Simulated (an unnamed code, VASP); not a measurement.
**BaTe: VASP beside the unnamed code**

The input INCAR:

```
SYSTEM = BaTe
ALGO = Normal
EDIFF = 1E-6
ENCUT = 520
GGA = PE
ISIF = 2
ISMEAR = 0
LASPH = .True.
LCHARG = .False.
LREAL = .False.
LWAVE = .False.
NBANDS = 15
NELM = 60
PREC = Accurate
SIGMA = 0.01
```

File KPOINTS:

```
k-points
0
Gamma
  4 4 4
  0 0 0
```

File POSCAR:

```
BaTe
1.0
    0.0000000000      3.9141586662      3.9141586662
    3.9141586662      0.0000000000      3.9141586662
    3.9141586662      3.9141586662      0.0000000000
Ba Te
1 1
Direct
    0.0000000000      0.0000000000      0.0000000000
    0.2500000000      0.2500000000      0.2500000000
```

Input for the unnamed code:

```yaml
crystal:
  lattice:
    - [0.0, 3.9141586662, 3.9141586662]
    - [3.9141586662, 0.0, 3.9141586662]
    - [3.9141586662, 3.9141586662, 0.0]
  atoms:
    - { symbol: Ba, position: [0.0, 0.0, 0.0] }
    - { symbol: Te, position: [0.25, 0.25, 0.25] }
kpoints:
  mp_grid: { grid: [4, 4, 4] }
hamiltonian:
  xc: pbe
scf:
  occupations: { method: fixed }
  n_extra_bands: 4
output:
  forces: true
  stress: true
  eigenvalues: true
  write_density: true
  write_potential: true
  elf: true
  volumetric_format: npy
```

Alike in both runs: task single point; functional PBE; k mesh 4 × 4 × 4; no spin polarisation.

|  | VASP | unnamed code |
| --- | --- | --- |
| version | VASP 6.6.1 | unnamed code |
| potentials or method | VASP PAW PBE potentials, release 64 (Ba_sv, Te) | plane waves, PAW |
| plane-wave cutoff (eV) | 520 | 420 |
| occupations | gaussian, width 0.01 eV | fixed |
| valence electrons in the cell | 16 | 26 |

The unnamed code gave:

```
gap on the k mesh at the Fermi level (eV) : 2.57
pressure (GPa)                            : 0.0
```

Question: Estimate VASP's values.

Answer: gap on the k mesh at the Fermi level (eV): 2.58; pressure (GPa): 0.2.

VASP's potentials hold 16 valence electrons a cell and the unnamed code's 26, so a difference there can come from the potentials and not from the codes.

Neither program's run includes spin-orbit coupling.

Cost of the runs:

- unnamed code: 1.6 s of wall time on 4 threads of an Arm Neoverse N1, started by `dft run input.yaml --threads 4 --pin off --max-ram 3686MiB --backend cpu --events-out ev --progress --plain --runs-dir out`.

Each time is that of a single run on a shared host, so it is rough. A run may also have computed things that aren't shown. The unnamed code was a development build.
